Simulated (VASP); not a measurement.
Wanted: the native input for a VASP 6.6.1 run.

```yaml
Task: single point
Functional: PBE
Potentials_or_basis: VASP PAW PBE potentials, release 64 (Y_sv, N)
Cutoff: 600 eV
k_mesh: 9 × 9 × 9
Occupations: gaussian, width 0.03 eV
Spin: no spin polarisation
Dipole_correction: no
Further_INCAR_settings: ALGO = Normal; EDIFF = 1e-06; NBANDS = 15
```

The structure of YN lies in POSCAR:

```
YN
1.0
    0.0000000000      2.6479930000      2.6479930000
    2.6479930000      0.0000000000      2.6479930000
    2.6479930000      2.6479930000      0.0000000000
Y N
1 1
Direct
    0.0000000000      0.0000000000      0.0000000000
    0.2500000000      0.2500000000      0.2500000000
```

These files were run (other wordings do the same):

INCAR

```
PREC = Accurate ; ENCUT = 600
EDIFF = 1E-6 ; ISMEAR = 0
SIGMA = 0.03 ; LREAL = F
LASPH = T ; NELM = 120
ALGO = Normal ; ISIF = 2
LWAVE = F ; LCHARG = F
GGA = PE ; NBANDS = 15
GGA_COMPAT = F
```

KPOINTS

```
regular mesh
0
Gamma
  9 9 9
```

Potentials or basis: VASP PAW PBE potentials, release 64 (Y_sv, N).

The run is started by

```console
$ cat potpaw_PBE.64/Y_sv/POTCAR potpaw_PBE.64/N/POTCAR > POTCAR
$ mpirun -np 1 vasp_std > vasp.out
```

It gave:

* Pressure: -1.3 GPa
* Band gap on the k mesh: 2.08 eV (least direct gap 2.32 eV)

Caveat: an odd mesh through Γ misses points on the zone boundary, where band edges can lie.

Wall time 23 s on 1 thread of AMD EPYC 7R43 64-Core Processor (Zen 3), with other jobs on the host, peak memory 0.17 GiB.
